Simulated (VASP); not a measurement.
# BaHgI4 (P-6) in VASP: relaxation of cell and atoms with PBE

Aim: the relaxation of cell and atoms of BaHgI4 with PBE.

All numbers are computed with VASP 6.6.1; they aren't measurements. Logs are shortened: lines on timing, memory, paths and dates and some standing lists are left out, and cuts for length are marked.

### Step 1. The cell of the first run

Symmetry: P-6, No. 174, hexagonal system. Conventional cell: a = 7.308 Å, b = 7.308 Å, c = 5.256 Å, α = 90.00°, β = 90.00°, γ = 120.00°. Within 3.7 Å of Ba (site symmetry -6) lie 3 I at 2.81 Å. Hg (site symmetry -6) has 6 I at 3.37 to 4.07 Å and 3 Ba at 4.22 Å within 4.4 Å. I (site symmetry m) has 4 I at 2.55 to 3.01 Å and 1 Ba at 2.81 Å and 1 Hg at 3.37 Å within 3.4 Å. I (site symmetry -6) has 6 I at 3.01 Å within 4.0 Å.

The cell was generated, and may not be a known phase.

### Step 2. Relaxation of cell and atoms, PBE

INCAR reads:

```
ALGO = Normal ; EDIFF = 1E-7
EDIFFG = -0.08 ; ENCUT = 500
GGA = PE ; GGA_COMPAT = F
IBRION = 2 ; ISIF = 3
ISMEAR = 0 ; LASPH = T
LCHARG = F ; LREAL = F
LWAVE = F ; NELM = 120
NELMIN = 4 ; NSW = 36
PREC = Accurate ; SIGMA = 0.15
```

KPOINTS reads:

```
k-points
0
Gamma
  2 2 2
```

POSCAR reads:

```
BaHgI4
1.0
    7.3077226000      0.0000000000      0.0000000000
   -3.6538613000      6.3286734200      0.0000000000
    0.0000000000      0.0000000000      5.2562983200
Ba Hg I
1 1 4
Direct
    0.0000000000      0.0000000000      0.0000000000
    0.6666666700      0.3333333300      0.0000000000
    0.2690837200      0.8280755600      0.0000000000
    0.1719244400      0.4410081600      0.0000000000
    0.5589918400      0.7309162800      0.0000000000
    0.3333333300      0.6666666700      0.5000000000
```

Potentials or basis: VASP PAW PBE potentials, release 64 (Ba_sv, Hg, I).

Command:

```bash
$ cat potpaw_PBE.64/Ba_sv/POTCAR potpaw_PBE.64/Hg/POTCAR potpaw_PBE.64/I/POTCAR > POTCAR
$ mpirun -np 1 vasp_std > vasp.out
```

OUTCAR:

```text
EDIFF = 1E-7
   EDIFFG = -0.08
   ENCUT = 500
   GGA = PE
   IBRION = 2
   ISIF = 3
   ISMEAR = 0
   LASPH = T
   LREAL = F
   NELM = 120
   NELMIN = 4
   NSW = 36
   PREC = Accurate

 ion  position               nearest neighbor table
   1  0.000  0.000  0.000-   3 2.81   5 2.81   4 2.81   2 4.22   2 4.22   2 4.22
   2  0.667  0.333  0.000-   4 3.37   3 3.37   5 3.37   1 4.22   1 4.22   1 4.22
   3  0.269  0.828  0.000-   5 2.55   4 2.55   1 2.81   6 3.01   6 3.01   2 3.37
   4  0.172  0.441  0.000-   5 2.55   3 2.55   1 2.81   6 3.01   6 3.01   2 3.37
   5  0.559  0.731  0.000-   3 2.55   4 2.55   1 2.81   6 3.01   6 3.01   2 3.37
   6  0.333  0.667  0.500-   3 3.01   3 3.01   4 3.01   4 3.01   5 3.01   5 3.01

  LATTYP: Found a hexagonal cell.
 ALAT       =     7.3077226000
 C/A-ratio  =     0.7192799464

  Lattice vectors:

 A1 = (   7.3077226000,   0.0000000000,   0.0000000000)
 A2 = (  -3.6538613000,   6.3286734200,   0.0000000000)
 A3 = (   0.0000000000,   0.0000000000,   5.2562983200)

Analysis of symmetry for initial positions (statically):
=====================================================================
 Subroutine PRICEL returns:
 Original cell was already a primitive cell.

 Routine SETGRP: Setting up the symmetry group for a
 hexagonal supercell.

 Subroutine GETGRP returns: Found  6 space group operations
 (whereof  6 operations were pure point group operations)
 out of a pool of 24 trial point group operations.

The static configuration has the point symmetry C_3h.

Analysis of symmetry for dynamics (positions and initial velocities):
=====================================================================
 Subroutine PRICEL returns:
 Original cell was already a primitive cell.

 Routine SETGRP: Setting up the symmetry group for a
 hexagonal supercell.

 Subroutine GETGRP returns: Found  6 space group operations
 (whereof  6 operations were pure point group operations)
 out of a pool of 24 trial point group operations.

The dynamic configuration has the point symmetry C_3h.

 Subroutine INISYM returns: Found  6 space group operations
 (whereof  6 operations are pure point group operations),
 and found     1 'primitive' translations

----------------------------------------------------------------------------------------

                                     Primitive cell

  volume of cell :     243.0943

  direct lattice vectors                    reciprocal lattice vectors
     7.307722600  0.000000000  0.000000000     0.136841538  0.079005499  0.000000000
    -3.653861300  6.328673420  0.000000000     0.000000000  0.158010998  0.000000000
     0.000000000  0.000000000  5.256298320     0.000000000  0.000000000  0.190247954

  length of vectors
     7.307722600  7.307722604  5.256298320     0.158010998  0.158010998  0.190247954

  position of ions in fractional coordinates (direct lattice)
     0.000000000  0.000000000  0.000000000
     0.666666670  0.333333330  0.000000000
     0.269083720  0.828075560  0.000000000
     0.171924440  0.441008160  0.000000000
     0.558991840  0.730916280  0.000000000
     0.333333330  0.666666670  0.500000000

  ion indices of the primitive-cell ions
   primitive index   ion index
                 1           1
                 2           2
                 3           3
                 4           4
                 5           5
                 6           6

----------------------------------------------------------------------------------------

 KPOINTS: k-points

Automatic generation of k-mesh.
 Grid dimensions read from file:
 generate k-points for:    2    2    2

 Generating k-lattice:

  Cartesian coordinates                     Fractional coordinates (reciprocal lattice)
     0.068420769  0.039502749  0.000000000     0.500000000 -0.000000000  0.000000000
     0.000000000  0.079005499  0.000000000     0.000000000  0.500000000  0.000000000
     0.000000000  0.000000000  0.095123977     0.000000000  0.000000000  0.500000000

  Length of vectors
     0.079005499  0.079005499  0.095123977

  Shift w.r.t. Gamma in fractional coordinates (k-lattice)
     0.000000000  0.000000000  0.000000000

 Subroutine IBZKPT returns following result:
 ===========================================

 Found      4 irreducible k-points:

 Following reciprocal coordinates:
            Coordinates               Weight
  0.000000  0.000000  0.000000      1.000000
  0.500000  0.000000  0.000000      3.000000
  0.000000  0.000000  0.500000      1.000000
  0.500000  0.000000  0.500000      3.000000
   k-points           NKPTS =      4   k-points in BZ     NKDIM =      4   number of bands    NBANDS=     30
   number of dos      NEDOS =    301   number of ions     NIONS =      6
   total plane-waves  NPLWV = 116640
   dimension x,y,z NGX =    54 NGY =   54 NGZ =   40
   dimension x,y,z NGXF=   108 NGYF=  108 NGZF=   80
   ions per type =               1   1   4
   NGX,Y,Z   is equivalent  to a cutoff of  12.28, 12.28, 12.65 a.u.
   NGXF,Y,Z  is equivalent  to a cutoff of  24.57, 24.57, 25.30 a.u.
 SYSTEM =  unknown system
   PREC   = accura    normal or accurate (medium, high low for compatibility)
   ISTART =      0    job   : 0-new  1-cont  2-samecut
   ICHARG =      2    charge: 1-file 2-atom 10-const
   ISPIN  =      1    spin polarized calculation?
   LNONCOLLINEAR =      F non collinear calculations
   LSORBIT =      F    spin-orbit coupling
   LASPH  =      T    aspherical Exc in radial PAW
   ENCUT  =  500.0 eV  36.75 Ry    6.06 a.u.  13.32 13.32  9.58*2*pi/ulx,y,z
   NELM   =    120;   NELMIN=  4; NELMDL= -5     # of ELM steps
   EDIFF  = 0.1E-06   stopping-criterion for ELM
   LREAL  =      F    real-space projection
   EDIFFG = -.8E-01   stopping-criterion for IOM
   NSW    =     36    number of steps for IOM
   IBRION =      2    ionic relax: 0-MD 1-quasi-New 2-CG
   NFREE  =      1    steps in history (QN), initial steepest desc. (CG)
   ISIF   =      3    stress and relaxation
   ISYM   =      2    0-nonsym 1-usesym 2-fastsym
   POTIM  = 0.5000    time-step for ionic-motion
   TEBEG  =    0.0;   TEEND  =   0.0 temperature during run
   PSTRESS=    0.0 pullay stress
   NELECT =      50.0000    total number of electrons
   NUPDOWN=      -1.0000    fix difference up-down
   EMIN   =  10.00;   EMAX   =-10.00  energy-range for DOS
   EFERMI =   0.00;   METHOD = LEGACY
   ISMEAR =     0;   SIGMA  =   0.15  broadening in eV -4-tet -1-fermi 0-gaus
   EFERMI_NEDOS =   21; number of points for ismear=-14 and -15
   IALGO  =     38    algorithm
   IMIX   =      4    mixing-type and parameters
     AMIX     =   0.40;   BMIX     =  1.00
     AMIX_MAG =   1.60;   BMIX_MAG =  1.00
  volume/ion in A,a.u.               =      40.52       273.41
  Fermi-wavevector in a.u.,A,eV,Ry     =   0.966362  1.826160 12.705880  0.933856
  Thomas-Fermi vector in A             =   2.096157
   LORBIT       =      0    0 simple, 1 ext, 2 COOP (PROOUT), +10 PAW based schemes
   GGA     = PE    functional components
   LHFCALC =     F    Hartree Fock is set to
   AEXX    =    0.0000 exact exchange contribution
   IVDW    =     0    specifies the selected vdW correction
   LEPSILON=     F    determine dielectric tensor
   LRPA    =     F    only Hartree local field effects (RPA)
 conjugate gradient relaxation of ions
 non-spin polarized calculation
 Gauss-broadening in eV      SIGMA  =   0.15
  energy-cutoff  :      500.00
  volume of cell :      243.09
 maximum number of plane-waves:      6181
 NGX is ok and might be reduce to    54

--------------------------------------- Ionic step        1  -------------------------------------------

 number of electron      49.9999995 magnetization

 Free energy of the ion-electron system (eV)
  ---------------------------------------------------
  ext. energy  EPLUGINS =         0.00000000
  ---------------------------------------------------
  free energy    TOTEN  =         0.57940733 eV

  energy without entropy =        0.65269982  energy(sigma->0) =        0.61605358

 E-fermi :   3.9409     XC(G=0):  -7.7715

 val. band max:        3.7155396258   @ k =   0.5000   0.0000   0.5000
 cond. band min:       3.9610974870   @ k =   0.5000   0.0000   0.0000
 fundamental gap:      0.2455578611
 Fermi energy:         3.9409205656

 k-point     1 :       0.0000    0.0000    0.0000
  band No.  band energies     occupation
      1     -24.2602      2.00000
      2     -14.0056      2.00000
      3     -11.0508      2.00000
      4     -11.0508      2.00000
      5      -9.6518      2.00000
      6      -8.7950      2.00000
[... 22 lines left out ...]
     29       6.5283      0.00000
     30       7.3051      0.00000
[... 399 lines left out ...]
 POSITION                                       TOTAL-FORCE (eV/Angst)
 -----------------------------------------------------------------------------------
      0.00000      0.00000      0.00000         0.000000     -0.000000      0.000000
      4.80699      2.77532      0.00000         0.000000      0.000000      0.000000
     -1.69960      7.30291     -0.00000         0.104753     -0.048280     -0.000000
     -0.66771      3.20261     -0.00000        -0.010565      0.114859      0.000000
      2.36731      6.14640      0.00000        -0.094188     -0.066579     -0.000000
     -0.00000      5.55064      2.96106         0.000000      0.000000      0.000000
 -----------------------------------------------------------------------------------
    total drift:                                0.000003     -0.000001     -0.000000

  FREE ENERGIE OF THE ION-ELECTRON SYSTEM (eV)
  ---------------------------------------------------
  free  energy   TOTEN  =       -10.5047309585 eV

  energy  without entropy=      -10.3525779791  energy(sigma->0) =      -10.42865447

--------------------------------------- Ionic step        9  -------------------------------------------

 number of electron      50.0000003 magnetization

 Free energy of the ion-electron system (eV)
  ---------------------------------------------------
  ext. energy  EPLUGINS =         0.00000000
  ---------------------------------------------------
  free energy    TOTEN  =       -10.54179787 eV

  energy without entropy =      -10.39872283  energy(sigma->0) =      -10.47026035

 E-fermi :  -1.2997     XC(G=0):  -5.6519

 val. band max:       -1.3123077861   @ k =   0.5000   0.0000   0.5000
 cond. band min:      -1.2672825971   @ k =   0.0000   0.0000   0.5000
 fundamental gap:      0.0450251889
 Fermi energy:        -1.2996954525

 k-point     1 :       0.0000    0.0000    0.0000
  band No.  band energies     occupation
      1     -29.2201      2.00000
      2     -14.5767      2.00000
      3     -14.4715      2.00000
      4     -14.4715      2.00000
      5     -13.0569      2.00000
      6     -12.2527      2.00000
[... 22 lines left out ...]
     29       2.4781      0.00000
     30       2.7947      0.00000
[... 110 lines left out ...]
 VOLUME and BASIS-vectors are now :
 -----------------------------------------------------------------------------
  energy-cutoff  :      500.00
  volume of cell :      446.12
      direct lattice vectors                 reciprocal lattice vectors
     9.479371314  0.000000171  0.000000000     0.105492227  0.060905968  0.000000000
    -4.739685805  8.209376293 -0.000000000    -0.000000002  0.121811932  0.000000000
    -0.000000000 -0.000000000  5.732756010    -0.000000000  0.000000000  0.174436170

 POSITION                                       TOTAL-FORCE (eV/Angst)
 -----------------------------------------------------------------------------------
      0.00000      0.00000      0.00000        -0.000000      0.000000      0.000000
      4.73969      2.73646      0.00000        -0.000000      0.000000      0.000000
     -1.63772      7.18541     -0.00000         0.051327      0.000221      0.000000
     -0.66421      3.19836     -0.00000        -0.025854      0.044340      0.000000
      2.30193      6.03498      0.00000        -0.025472     -0.044561     -0.000000
     -0.00000      5.47292      2.86638        -0.000000      0.000000      0.000000
 -----------------------------------------------------------------------------------
    total drift:                                0.000004     -0.000003     -0.000000

  FREE ENERGIE OF THE ION-ELECTRON SYSTEM (eV)
  ---------------------------------------------------
  free  energy   TOTEN  =       -10.5417978724 eV

  energy  without entropy=      -10.3987228330  energy(sigma->0) =      -10.47026035

 reached required accuracy - stopping structural energy minimisation
```

Run time: 6.6 min. Hardware: 1 thread of Intel Xeon 8481C, shared host; peak memory 0.36 GiB.

What came out:

```
Free energy                           : -10.5418 eV
Relaxed volume                        : 74.35 Å³/atom
Relaxed cell                          : a = 9.479 Å, b = 9.479 Å, c = 5.733 Å, α = 90.00°, β = 90.00°, γ = 120.00°
Space group after relaxing (to 0.1 Å) : P-6 (No. 174)
Energy gained by relaxing             : 1853.5 meV/atom
Ionic steps                           : 9
Pressure after relaxing               : 0.0 GPa
Largest force after relaxing          : 0.051 eV/Å
Band gap on the k mesh                : zero (filled and empty bands touch)
```

Forces in eV/Å, atoms in the order of the input:
```
Ba   0.000  0.000  0.000
Hg   0.000  0.000  0.000
I    0.051  0.000  0.000
I   -0.026  0.044  0.000
I   -0.025 -0.045  0.000
I    0.000  0.000  0.000
```

Step by step:
| step | energy change (eV) | largest force (eV/Å) | pressure (GPa) | volume (Å³) |
| --- | --- | --- | --- | --- |
| 1 | 0.0000 | 9.6437 | 24.34 | 243.09 |
| 2 | -10.9242 | 0.2108 | -0.34 | 527.13 |
| 3 | -10.7767 | 0.9040 | 1.68 | 398.80 |
| 4 | -10.9889 | 0.4454 | -0.03 | 490.59 |
| 5 | -11.0039 | 0.5326 | 0.14 | 474.50 |
| 6 | -11.0526 | 0.2861 | -0.12 | 479.77 |
| 7 | -11.0631 | 0.1289 | -0.28 | 483.58 |
| 8 | -11.0841 | 0.1153 | -0.24 | 474.04 |
| 9 | -11.1212 | 0.0513 | -0.05 | 446.12 |

Final structure:
```yaml
crystal:
  lattice:
    - [9.47937, 0.00000, 0.00000]
    - [-4.73969, 8.20938, 0.00000]
    - [0.00000, 0.00000, 5.73276]
  atoms:
    - { symbol: Ba, position: [0.00000, 0.00000, 0.00000] }
    - { symbol: Hg, position: [0.66667, 0.33333, 0.00000] }
    - { symbol: I, position: [0.26487, 0.87527, 0.00000] }
    - { symbol: I, position: [0.12473, 0.38960, 0.00000] }
    - { symbol: I, position: [0.61040, 0.73513, 0.00000] }
    - { symbol: I, position: [0.33333, 0.66667, 0.50000] }
```

Caveat: the k points lie up to 0.55 Å⁻¹ apart in the final cell; the volume moved by over 15 % at a fixed basis, so the end points are rough; spin-orbit coupling is left out, which moves the levels of the heavy elements; the relaxation stopped at a loose force limit of 0.08 eV/Å, so its end isn't a converged minimum.

The gap in the log of VASP goes by the Fermi energy; the results here count the filled bands.